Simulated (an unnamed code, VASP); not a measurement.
One calculation of SiO2, two programs

```
CELL_PARAMETERS angstrom
4.15486 0.00000 0.00000
0.00000 4.15486 0.00000
0.00000 0.00000 2.66143
ATOMIC_POSITIONS crystal
Si 0.50000 0.50000 0.50000
Si 0.00000 0.00000 0.00000
O 0.69444 0.72235 0.86924
O 0.19444 0.80556 0.50000
O 0.30556 0.30556 0.00000
O 0.80556 0.19444 0.50000
```

Alike in both runs: task single point; functional LDA; k mesh 6 × 6 × 8; occupations gaussian, width 0.05 eV; no spin polarisation.

```csv
,VASP,unnamed code
version,VASP 6.6.1,unnamed code
potentials or method,"VASP PAW LDA potentials, release 64 (Si, O), cutoff 600 eV","scalar-relativistic, plane waves, PAW"
valence electrons in the cell,32,32
```

The unnamed code gave:

| Quantity | Value |
| --- | --- |
| gap on the k mesh at the Fermi level (eV) | 5.14 |
| least direct gap on the mesh (eV) | 5.14 |
| pressure (GPa) | 7.2 |
| traceless stress, the component that is largest in VASP (GPa) | 5.84 |
| rms of the force components (eV/Å) | 1.597 |

**Question.** What did VASP give for the same quantities?

**Answer.** gap on the k mesh at the Fermi level (eV): 5.14; least direct gap on the mesh (eV): 5.14; pressure (GPa): 7.8; traceless stress, the component that is largest in VASP (GPa): 5.91; rms of the force components (eV/Å): 1.619.

LDA's correlation is that of Perdew and Zunger in VASP and of Perdew and Wang (1992) in the unnamed code. Atom by atom the forces differ by 0.032 eV/Å (rms over components).

Cost of the runs:

- unnamed code: 19 s of wall time on 2 threads of an Arm Neoverse N1, started by `dft run input.yaml --threads 2 --pin off --max-ram 4096MiB --backend cpu --events-out ev --progress --plain --runs-dir out`.

Each run was timed once on a host shared with other jobs, which can slow it. A time includes anything else that the run computed. The unnamed code was a development build.
